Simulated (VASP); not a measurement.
# Ni (P6_3/mmc) in VASP: further runs

The runs below take Ni through single point, relaxation of cell and atoms, with PBE.

Program: VASP 6.6.1. These are calculated values, not measurements. Logs are shortened: lines on timing, memory, paths and dates and some standing lists are left out, and cuts for length are marked.

## 1. The cell of the first run

It takes space group P6_3/mmc (No. 194, hexagonal). The conventional cell has a = 2.578 Å, b = 2.578 Å, c = 4.240 Å, α = 90.00°, β = 90.00°, γ = 120.00°. Ni (site symmetry -6m2) has 12 Ni at 2.58 to 2.59 Å within 3.4 Å.

## 2. Single point, PBE (volume scaled by 1.12)

Input file INCAR:

```
PREC     = Accurate       # precision mode
ENCUT    = 520            # plane-wave cutoff, eV
EDIFF    = 1E-7           # SCF threshold, eV
ISMEAR   = -1             # smearing method
SIGMA    = 0.1            # smearing width, eV
LREAL    = F              # projectors in reciprocal space
LASPH    = T              # aspherical terms in the spheres
NELM     = 80             # most SCF steps
ALGO     = Normal         # electronic algorithm
ISIF     = 2              # what is computed and relaxed
LWAVE    = F              # write WAVECAR
LCHARG   = F              # write CHGCAR
GGA      = PE             # functional
NBANDS   = 17             # bands
```

Input file KPOINTS:

```
regular mesh
0
Gamma
  16 16 9
```

Input file POSCAR:

```
Ni
1.0
    2.5780076439      0.0000000000      0.0000000000
   -1.2890038220      2.2326201108      0.0000000000
    0.0000000000      0.0000000000      4.2398185069
Ni
2
Direct
    0.3333333333      0.6666666667      0.2500000000
    0.6666666667      0.3333333333      0.7500000000
```

Potentials or basis: VASP PAW PBE potentials, release 64 (Ni).

The run is started by

```sh
> cat potpaw_PBE.64/Ni/POTCAR > POTCAR
> mpirun -np 1 vasp_std > vasp.out
```

OUTCAR:

```text
PREC = Accurate
   ENCUT = 520
   EDIFF = 1E-7
   ISMEAR = -1
   LREAL = F
   LASPH = T
   NELM = 80
   ISIF = 2
   GGA = PE

 ion  position               nearest neighbor table
   1  0.333  0.667  0.250-   2 2.59   2 2.59   2 2.59   2 2.59   2 2.59   2 2.59
   2  0.667  0.333  0.750-   1 2.59   1 2.59   1 2.59   1 2.59   1 2.59   1 2.59

  LATTYP: Found a hexagonal cell.
 ALAT       =     2.5780076439
 C/A-ratio  =     1.6446105259

  Lattice vectors:

 A1 = (   2.5780076439,   0.0000000000,   0.0000000000)
 A2 = (  -1.2890038220,   2.2326201108,   0.0000000000)
 A3 = (   0.0000000000,   0.0000000000,   4.2398185069)

Analysis of symmetry for initial positions (statically):
=====================================================================
 Subroutine PRICEL returns:
 Original cell was already a primitive cell.

 Routine SETGRP: Setting up the symmetry group for a
 hexagonal supercell.

 Subroutine GETGRP returns: Found 24 space group operations
 (whereof 12 operations were pure point group operations)
 out of a pool of 24 trial point group operations.

The static configuration has the point symmetry D_3d.
 The point group associated with its full space group is D_6h.

Analysis of symmetry for dynamics (positions and initial velocities):
=====================================================================
 Subroutine PRICEL returns:
 Original cell was already a primitive cell.

 Routine SETGRP: Setting up the symmetry group for a
 hexagonal supercell.

 Subroutine GETGRP returns: Found 24 space group operations
 (whereof 12 operations were pure point group operations)
 out of a pool of 24 trial point group operations.

The dynamic configuration has the point symmetry D_3d.
 The point group associated with its full space group is D_6h.

 Subroutine INISYM returns: Found 24 space group operations
 (whereof 12 operations are pure point group operations),
 and found     1 'primitive' translations

----------------------------------------------------------------------------------------

                                     Primitive cell

  volume of cell :      24.4032

  direct lattice vectors                    reciprocal lattice vectors
     2.578007644  0.000000000  0.000000000     0.387896445  0.223952117  0.000000000
    -1.289003822  2.232620111  0.000000000     0.000000000  0.447904234  0.000000000
     0.000000000  0.000000000  4.239818507     0.000000000  0.000000000  0.235859153

[... 76 lines left out ...]
   ICHARG =      2    charge: 1-file 2-atom 10-const
   ISPIN  =      1    spin polarized calculation?
   LNONCOLLINEAR =      F non collinear calculations
   LSORBIT =      F    spin-orbit coupling
   LASPH  =      T    aspherical Exc in radial PAW
   ENCUT  =  520.0 eV  38.22 Ry    6.18 a.u.   4.79  4.79  7.88*2*pi/ulx,y,z
   NELM   =     80;   NELMIN=  2; NELMDL= -5     # of ELM steps
   EDIFF  = 0.1E-06   stopping-criterion for ELM
   LREAL  =      F    real-space projection
   EDIFFG = 0.1E-05   stopping-criterion for IOM
   NSW    =      0    number of steps for IOM
   IBRION =     -1    ionic relax: 0-MD 1-quasi-New 2-CG
   NFREE  =      0    steps in history (QN), initial steepest desc. (CG)
   ISIF   =      2    stress and relaxation
   ISYM   =      2    0-nonsym 1-usesym 2-fastsym
   POTIM  = 0.5000    time-step for ionic-motion
   TEBEG  =    0.0;   TEEND  =   0.0 temperature during run
   PSTRESS=    0.0 pullay stress
   NELECT =      20.0000    total number of electrons
   NUPDOWN=      -1.0000    fix difference up-down
   EMIN   =  10.00;   EMAX   =-10.00  energy-range for DOS
   EFERMI =   0.00;   METHOD = LEGACY
   ISMEAR =    -1;   SIGMA  =   0.10  broadening in eV -4-tet -1-fermi 0-gaus
   EFERMI_NEDOS =   21; number of points for ismear=-14 and -15
   IALGO  =     38    algorithm
   IMIX   =      4    mixing-type and parameters
     AMIX     =   0.40;   BMIX     =  1.00
     AMIX_MAG =   1.60;   BMIX_MAG =  1.00
  volume/ion in A,a.u.               =      12.20        82.34
  Fermi-wavevector in a.u.,A,eV,Ry     =   1.532038  2.895131 31.934764  2.347139
  Thomas-Fermi vector in A             =   2.639299
   LORBIT       =      0    0 simple, 1 ext, 2 COOP (PROOUT), +10 PAW based schemes
   GGA     = PE    functional components
[... 5 lines left out ...]
 non-spin polarized calculation
  energy-cutoff  :      520.00
  volume of cell :       24.40
 maximum number of plane-waves:       671
 NGX is ok and might be reduce to    20
   NGX =  9   NGY =  9   NGZ = 15

 number of electron      19.9999990 magnetization

 Free energy of the ion-electron system (eV)
  ---------------------------------------------------
  ext. energy  EPLUGINS =         0.00000000
  ---------------------------------------------------
  free energy    TOTEN  =       -10.73514616 eV

  energy without entropy =      -10.52983515  energy(sigma->0) =      -10.63249066

 E-fermi :   7.6953     XC(G=0): -12.5890

 val. band max:        7.6952525474   @ k =   0.4375   0.1250   0.2222
 cond. band min:       7.6953758075   @ k =   0.4375   0.0625   0.2222
 fundamental gap:      0.0001232600
 Fermi energy:         7.6953338539

 k-point     1 :       0.0000    0.0000    0.0000
  band No.  band energies     occupation
      1      -0.4112      2.00000
      2       3.8344      2.00000
      3       6.0802      2.00000
      4       6.1579      2.00000
      5       6.1579      2.00000
      6       6.3845      2.00000
[... 457 lines left out ...]
      4       5.2174      2.00000
      5       5.9556      2.00000
      6       6.2699      2.00000
[... 9 lines left out ...]
     16      23.8323      0.00000
     17      24.6201      0.00000

 [... further k-points ...]

------------------------ aborting loop because EDIFF is reached ----------------------------------------

  FORCE on cell =-STRESS in cart. coord.  units (eV):
  Direction    XX          YY          ZZ          XY          YZ          ZX
  --------------------------------------------------------------------------------------
  -------------------------------------------------------------------------------------
  Total       -2.5373350     -2.5373350     -2.5633982      0.0000000     -0.0000000      0.0000000
  in kB     -166.5873778   -166.5873778   -168.2985433      0.0000000     -0.0000000      0.0000000
  external PRESSURE =    -167.1577663 kB  Pullay stress =       0.0000000 kB

 VOLUME and BASIS-vectors are now :
 -----------------------------------------------------------------------------
  energy-cutoff  :      520.00
  volume of cell :       24.40
      direct lattice vectors                 reciprocal lattice vectors
     2.578007644  0.000000000  0.000000000     0.387896445  0.223952117  0.000000000
    -1.289003822  2.232620111  0.000000000     0.000000000  0.447904234  0.000000000
     0.000000000  0.000000000  4.239818507     0.000000000  0.000000000  0.235859153

 POSITION                                       TOTAL-FORCE (eV/Angst)
 -----------------------------------------------------------------------------------
     -0.00000      1.48841      1.05995        -0.000000      0.000000      0.000000
      1.28900      0.74421      3.17986         0.000000     -0.000000      0.000000
 -----------------------------------------------------------------------------------
    total drift:                               -0.000000      0.000000     -0.000000

  FREE ENERGIE OF THE ION-ELECTRON SYSTEM (eV)
  ---------------------------------------------------
  free  energy   TOTEN  =       -10.7351461604 eV

  energy  without entropy=      -10.5298351508  energy(sigma->0) =      -10.63249066
```

OSZICAR:

```text
N       E                     dE             d eps       ncg     rms          rms(c)
DAV:   1     0.882551580978E+02    0.88255E+02   -0.96608E+03  5204   0.166E+03
DAV:   2    -0.982340570301E+01   -0.98079E+02   -0.92467E+02  5100   0.250E+02
DAV:   3    -0.127274387884E+02   -0.29040E+01   -0.28213E+01  5757   0.577E+01
DAV:   4    -0.127601174790E+02   -0.32679E-01   -0.32665E-01  6601   0.524E+00
DAV:   5    -0.127607601273E+02   -0.64265E-03   -0.64262E-03  5952   0.657E-01    0.126E+01
DAV:   6    -0.117279198839E+02    0.10328E+01   -0.12266E+01  5269   0.740E+01    0.996E+00
DAV:   7    -0.107593884442E+02    0.96853E+00   -0.29933E+00  5324   0.326E+01    0.181E+00
DAV:   8    -0.107394127523E+02    0.19976E-01   -0.14673E-02  7420   0.125E+00    0.644E-01
DAV:   9    -0.107351189995E+02    0.42938E-02   -0.12263E-03  7899   0.628E-01    0.906E-02
DAV:  10    -0.107351433615E+02   -0.24362E-04   -0.98688E-05  5434   0.106E-01    0.462E-02
DAV:  11    -0.107351461524E+02   -0.27909E-05   -0.32629E-06  7058   0.187E-02    0.220E-03
DAV:  12    -0.107351461604E+02   -0.79685E-08   -0.19049E-07  5041   0.476E-03
   1 F= -.10735146E+02 E0= -.10632491E+02  d E =-.205311E+00
```

Run time: 20 s. Hardware: 1 thread of Intel Xeon 6975P-C (Granite Rapids), shared host; peak memory 0.17 GiB.

Results:

```
Free energy            : -10.7351 eV
Pressure               : -16.7 GPa
Band gap on the k mesh : zero (band 10 reaches 7.75 eV, above the bottom of band 11 at 7.34 eV)
```

Stress tensor (GPa, compression positive):
```
-16.66   0.00   0.00
  0.00 -16.66   0.00
  0.00   0.00 -16.83
```

Caveat: the cell differs from its parent crystal (volume scaled by 1.12); the run has no spin polarisation. Spin polarisation is off, so any magnetic state and its effect on volume and gap are missing.

## 3. Relaxation of cell and atoms, PBE

This run uses another cell than the first one, of 10.94 Å³/atom, 0.897 times its volume.

Input file INCAR:

```
  PREC = Accurate
  ENCUT = 600
  EDIFF = 1E-7
  ISMEAR = -1
  SIGMA = 0.1
  LREAL = F
  LASPH = T
  NELM = 60
  ALGO = Normal
  ISIF = 3
  LWAVE = F
  LCHARG = F
  GGA = PE
  IBRION = 2
  NSW = 80
  EDIFFG = -0.01
```

Input file KPOINTS:

```
Automatic mesh
0
Gamma
  14 14 8
```

Input file POSCAR:

```
Ni
1.0
    2.4917559660      0.0000000000      0.0000000000
   -1.2458779830      2.1579239666      0.0000000000
    0.0000000000      0.0000000000      4.0690374925
Ni
2
Direct
    0.3333333333      0.6666666667      0.2500000000
    0.6666666667      0.3333333333      0.7500000000
```

Potentials or basis: VASP PAW PBE potentials, release 64 (Ni).

The run is started by

```sh
> cat potpaw_PBE.64/Ni/POTCAR > POTCAR
> mpirun -np 1 vasp_std > vasp.out
```

Wall time 42 s (1 thread of Intel Xeon 6975P-C (Granite Rapids), shared host); peak memory 0.17 GiB.

The run converged. Its results:

- Free energy: -10.8879 eV
- Relaxed volume: 10.89 Å³/atom
- Relaxed cell: a = 2.483 Å, b = 2.483 Å, c = 4.080 Å, α = 90.00°, β = 90.00°, γ = 120.00°
- Space group after relaxing (to 0.05 Å): P6_3/mmc (No. 194)
- Energy gained by relaxing: 0.3 meV/atom
- Ionic steps: 4
- Pressure after relaxing: 0.1 GPa
- Band gap on the k mesh: zero (band 10 reaches 9.30 eV, above the bottom of band 11 at 8.76 eV)

The path:
| step | energy change (eV) | largest force (eV/Å) | pressure (GPa) | volume (Å³) |
| --- | --- | --- | --- | --- |
| 1 | 0.0000 | 0.0000 | -0.86 | 21.88 |
| 2 | -0.0004 | 0.0000 | 0.79 | 21.69 |
| 3 | -0.0006 | 0.0000 | 0.28 | 21.75 |
| 4 | -0.0007 | 0.0000 | 0.06 | 21.78 |

Final structure:
```
Ni
1.0
     2.48259    0.00000    0.00000
    -1.24129    2.14998    0.00000
     0.00000    0.00000    4.07962
Ni
2
Direct
  0.33333 0.66667 0.25000
  0.66667 0.33333 0.75000
```

Levels at points of the mesh, in eV from the Fermi level:
| k point | band 6 | band 7 | band 8 | band 9 | band 10 | band 11 | band 12 | band 13 | band 14 |
| --- | --- | --- | --- | --- | --- | --- | --- | --- | --- |
| (0.00, 0.00, 0.00) | -1.54 | -1.54 | -1.12 | -1.12 | -0.24 | -0.17 | -0.17 | 5.94 | 22.73 |
| (0.50, 0.00, 0.00) | -1.82 | -1.52 | -0.04 | 0.01 | 0.08 | 1.56 | 3.39 | 9.52 | 10.05 |
| (0.00, 0.00, 0.50) | -1.85 | -1.85 | -1.85 | -0.46 | -0.46 | -0.46 | -0.46 | 14.48 | 14.48 |
| (0.50, 0.00, 0.50) | -1.04 | -0.49 | -0.49 | 0.03 | 0.03 | 1.68 | 1.68 | 7.11 | 7.11 |

Caveat: the run has no spin polarisation.
